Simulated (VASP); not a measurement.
# Sc3GaN (an interface model) in VASP: relaxation of the atoms with revPBE+D3(BJ)

Aim: the relaxation of the atoms of Sc3GaN (an interface model) with revPBE+D3(BJ).

Program: VASP 6.6.1. These are calculated values, not measurements. Logs are shortened: lines on timing, memory, paths and dates and some standing lists are left out, and cuts for length are marked.

## (1) The cell of the first run

The cell holds layers of an interface, 5 atoms: a = 3.217 Å, b = 3.217 Å, c = 21.958 Å, α = 90.00°, β = 90.00°, γ = 120.00°.

## (2) Relaxation of the atoms, revPBE+D3(BJ)

Input file INCAR:

```
PREC = Accurate
ENCUT = 520
EDIFF = 1E-7
ISMEAR = 1
SIGMA = 0.1
LREAL = False
LASPH = True
NELM = 120
ALGO = Normal
ISIF = 2
LWAVE = False
LCHARG = False
LDIPOL = True
IDIPOL = 3
DIPOL = 0.5 0.5 0.533
GGA = RE
IVDW = 12
IBRION = 2
NSW = 80
EDIFFG = -0.08
GGA_COMPAT = False
NELMIN = 4
NELMDL = -8
```

Input file KPOINTS:

```
Automatic mesh
0
Gamma
  8 8 1
```

Input file POSCAR:

```
Sc3GaN
1.0
    3.2169218076      0.0000000000      0.0000000000
   -1.6084609038      2.7859360153      0.0000000000
    0.0000000000      0.0000000000     21.9577200715
Sc Ga N
3 1 1
Selective dynamics
Direct
    0.3333330000      0.6666670000      0.3187944822  F F F
    0.6666670000      0.3333330000      0.4339640001  T T T
    0.3333330000      0.6666670000      0.5491335181  T T T
    1.0000000000      0.0000000000      0.6812055178  T T T
    0.3333330000      0.6666670000      0.6812055178  T T T
```

Potentials or basis: VASP PAW PBE potentials, release 64 (Sc_sv, Ga_d, N).

Run with:

```sh
$ cat potpaw_PBE.64/Sc_sv/POTCAR potpaw_PBE.64/Ga_d/POTCAR potpaw_PBE.64/N/POTCAR > POTCAR
$ mpirun -np 1 vasp_std > vasp.out
```

OUTCAR:

```text
PREC = Accurate
   ENCUT = 520
   EDIFF = 1E-7
   ISMEAR = 1
   LREAL = False
   LASPH = True
   NELM = 120
   ISIF = 2
   GGA = RE
   IVDW = 12
   IBRION = 2
   NSW = 80
   EDIFFG = -0.08
   NELMIN = 4
   NELMDL = -8
 IVDW          = 12

 ion  position               nearest neighbor table
   1  0.333  0.667  0.319-   2 3.14   2 3.14   2 3.14
   2  0.667  0.333  0.434-   1 3.14   3 3.14   1 3.14   3 3.14   1 3.14   3 3.14
   3  0.333  0.667  0.549-   2 3.14   2 3.14   2 3.14
   4  0.000  0.000  0.681-   5 1.86   5 1.86   5 1.86
   5  0.333  0.667  0.681-   4 1.86   4 1.86   4 1.86

  LATTYP: Found a hexagonal cell.
 ALAT       =     3.2169218076
 C/A-ratio  =     6.8256928159

  Lattice vectors:

 A1 = (   3.2169218076,   0.0000000000,   0.0000000000)
 A2 = (  -1.6084609038,   2.7859360153,   0.0000000000)
 A3 = (   0.0000000000,   0.0000000000,  21.9577200715)

Analysis of symmetry for initial positions (statically):
=====================================================================
 Subroutine PRICEL returns:
 Original cell was already a primitive cell.

 Routine SETGRP: Setting up the symmetry group for a
 hexagonal supercell.

 Subroutine GETGRP returns: Found  6 space group operations
 (whereof  6 operations were pure point group operations)
 out of a pool of 24 trial point group operations.

The static configuration has the point symmetry C_3v.

Analysis of symmetry for dynamics (positions and initial velocities):
=====================================================================
 Subroutine PRICEL returns:
 Original cell was already a primitive cell.

 Routine SETGRP: Setting up the symmetry group for a
 hexagonal supercell.

 Subroutine GETGRP returns: Found  6 space group operations
 (whereof  6 operations were pure point group operations)
 out of a pool of 24 trial point group operations.

The dynamic configuration has the point symmetry C_3v.

Analysis of constrained symmetry for selective dynamics:
=====================================================================
 Subroutine PRICEL returns:
 Original cell was already a primitive cell.

 Routine SETGRP: Setting up the symmetry group for a
 hexagonal supercell.

 Subroutine GETGRP returns: Found  6 space group operations
 (whereof  6 operations were pure point group operations)
 out of a pool of 24 trial point group operations.

The constrained configuration has the point symmetry C_3v.

[... 124 lines left out ...]
  volume of cell :      196.79
 maximum number of plane-waves:      5344
 NGX is ok and might be reduce to    24
   NGX = 11   NGY = 11   NGZ = 81

--------------------------------------- Ionic step        1  -------------------------------------------

 number of electron      50.9999972 magnetization

 Free energy of the ion-electron system (eV)
  ---------------------------------------------------
  ext. energy  EPLUGINS =         0.00000000
  ---------------------------------------------------
  free energy    TOTEN  =       -27.76073450 eV

  energy without entropy =      -27.76525784  energy(sigma->0) =      -27.76224228

------------------------ aborting loop because EDIFF is reached ----------------------------------------

 Edisp (eV)   -2.45923

 E8    (eV) :    -1.7909
[... 114 lines left out ...]
  FREE ENERGIE OF THE ION-ELECTRON SYSTEM (eV)
  ---------------------------------------------------
  free  energy   TOTEN  =       -30.4278921626 eV

  energy  without entropy=      -30.4322841665  energy(sigma->0) =      -30.42935616

 E-fermi :  -0.1569     XC(G=0):  -5.6075

 val. band max:       -0.1731734860   @ k =   0.1250  -0.0000   0.0000
 cond. band min:      -0.1267206126   @ k =   0.2500   0.1250   0.0000
 fundamental gap:      0.0464528734
 Fermi energy:        -0.1569115177

 k-point     1 :       0.0000    0.0000    0.0000
  band No.  band energies     occupation
      1     -49.8292      2.00000
      2     -49.5569      2.00000
      3     -49.5437      2.00000
      4     -28.5387      2.00000
      5     -28.2112      2.00000
      6     -28.2112      2.00000
[... 319 lines left out ...]
     29       0.5165     -0.00000
     30       0.7742     -0.00000

 vacuum level on the upper side and lower side of the slab       (xc-potential included)         0.100        -0.870

[... ionic steps 4 to 10 ...]

--------------------------------------- Ionic step       11  -------------------------------------------

 number of electron      50.9999985 magnetization

------------------------ aborting loop because EDIFF is reached ----------------------------------------
[... 75 lines left out ...]
  FREE ENERGIE OF THE ION-ELECTRON SYSTEM (eV)
  ---------------------------------------------------
  free  energy   TOTEN  =       -30.5911674958 eV

  energy  without entropy=      -30.5961972053  energy(sigma->0) =      -30.59284407

 dipolmoment           0.000000      0.000000     -0.001943 electrons x Angstroem

--------------------------------------- Ionic step       13  -------------------------------------------

 number of electron      50.9999983 magnetization

 dipolmoment           0.000000      0.000000      0.000800 electrons x Angstroem

 Free energy of the ion-electron system (eV)
  ---------------------------------------------------
  ext. energy  EPLUGINS =         0.00000000
  ---------------------------------------------------
  free energy    TOTEN  =       -28.07700350 eV

  energy without entropy =      -28.08193241  energy(sigma->0) =      -28.07864647

 E-fermi :   0.4523     XC(G=0):  -5.6351

 val. band max:        0.4094745111   @ k =   0.1250  -0.0000   0.0000
 cond. band min:       0.4905492325   @ k =   0.2500   0.2500   0.0000
 fundamental gap:      0.0810747214
 Fermi energy:         0.4523322238

 k-point     1 :       0.0000    0.0000    0.0000
  band No.  band energies     occupation
      1     -49.3751      2.00000
      2     -49.0147      2.00000
      3     -48.9121      2.00000
      4     -28.0348      2.00000
      5     -27.7520      2.00000
      6     -27.7520      2.00000
[... 319 lines left out ...]
     29       1.0439     -0.00000
     30       1.3128     -0.00000

------------------------ aborting loop because EDIFF is reached ----------------------------------------

 vacuum level on the upper side and lower side of the slab       (xc-potential included)        -0.308        -0.485

 Edisp (eV)   -2.51553

 E8    (eV) :    -1.8311

  FORCE on cell =-STRESS in cart. coord.  units (eV):
  Direction    XX          YY          ZZ          XY          YZ          ZX
  --------------------------------------------------------------------------------------
  -------------------------------------------------------------------------------------
  Total       1.78263     1.78263    -0.91829     0.00000     0.00000     0.00000
  in kB      14.51352    14.51352    -7.47638     0.00000     0.00000     0.00000
  external pressure =        7.18 kB  Pullay stress =        0.00 kB
[... 20 lines left out ...]
  FREE ENERGIE OF THE ION-ELECTRON SYSTEM (eV)
  ---------------------------------------------------
  free  energy   TOTEN  =       -30.5925319337 eV

  energy  without entropy=      -30.5974608418  energy(sigma->0) =      -30.59417490

 reached required accuracy - stopping structural energy minimisation

 vacuum level on the upper side and lower side of the slab         3.781         3.605
```

Run time: 16 min. Hardware: 1 thread of Intel Xeon Platinum 8375C at 2.90GHz (Ice Lake), shared host; peak memory 0.35 GiB.

Results:

- Free energy: -30.5925 eV
- Energy gained by relaxing: 74.5 meV/atom
- Ionic steps: 13
- Band gap on the k mesh: zero (an odd number of electrons rules out a gap without spin polarisation)
- Dispersion energy per atom: -0.503 eV

The path:
```
step  energy change (eV)  largest force on free atoms (eV/Å)  pressure (GPa)
   1              0.0000                              0.8404            0.15
   2             -0.0613                              0.7735            0.08
   3             -0.2079                              0.5383           -0.14
   4             -0.1616                              1.2739            0.36
   5             -0.2593                              0.5736           -0.11
   6             -0.2635                              0.6919           -0.06
   7             -0.3257                              0.5324            0.33
   8             -0.3484                              0.3374            0.89
   9             -0.3489                              0.3086            0.78
  10             -0.3684                              0.1133            0.73
  11             -0.3686                              0.1182            0.73
  12             -0.3712                              0.0838            0.72
  13             -0.3726                              0.0592            0.72
```

Final structure:
```
Sc Ga N
1.0
     3.21692    0.00000    0.00000
    -1.60846    2.78594    0.00000
     0.00000    0.00000   21.95772
Sc Ga N
3 1 1
Cartesian
  0.0000 1.8573 7.0000
  1.6085 0.9286 9.6465
  0.0000 1.8573 12.4144
  3.2169 0.0000 14.6561
  0.0000 1.8573 14.7949
```

Levels at points of the mesh, in eV from the Fermi level:
```csv
k point,band 21,band 22,band 23,band 24,band 25,band 26,band 27,band 28,band 29,band 30
"(0.00, 0.00, 0.00)",-3.34,-2.50,-2.50,-2.37,-0.15,0.12,0.92,1.41,1.49,1.49
"(0.50, 0.00, 0.00)",-3.16,-1.41,-1.30,-1.16,-0.59,-0.24,0.19,0.52,1.18,1.35
```

Caveat: the PAW data sets were made with another functional, which shifts forces and pressure a little.

The gap in the log of VASP goes by the Fermi energy; the results here count the filled bands.